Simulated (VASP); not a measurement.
A run of VASP 6.6.1 is set up as follows.

Contents of INCAR:

```
PREC = Accurate ; ENCUT = 500
EDIFF = 1E-6 ; ISMEAR = 0
SIGMA = 0.01 ; LREAL = F
LASPH = T ; NELM = 120
ALGO = Normal ; ISIF = 2
LWAVE = F ; LCHARG = F
GGA = CA ; NBANDS = 16
GGA_COMPAT = F
```

The input KPOINTS:

```
Automatic mesh
0
Gamma
  8 8 8
```

POSCAR

```
ZnS
1.0
    0.0000000000      2.6352267808      2.6352267808
    2.6352267808      0.0000000000      2.6352267808
    2.6352267808      2.6352267808      0.0000000000
Zn S
1 1
Direct
    0.7500000000      0.7500000000      0.7500000000
    0.0000000000      0.0000000000      0.0000000000
```

Potentials or basis: VASP PAW LDA potentials, release 64 (Zn, S).

Command:

```console
$ cat potpaw_LDA.64/Zn/POTCAR potpaw_LDA.64/S/POTCAR > POTCAR
$ mpirun -np 1 vasp_std > vasp.out
```

Task: Predict the band gap on the k mesh.

Result: 2.23 eV.

Task: Predict the pressure.

Result: 1.6 GPa.

As with any semilocal functional, this LDA gap is likely too small.

The LDA single point behind this (2 atoms in its input) took 9.3 s on one MPI rank of Intel Xeon (Emerald Rapids). The host was shared with other jobs, which can slow a run.
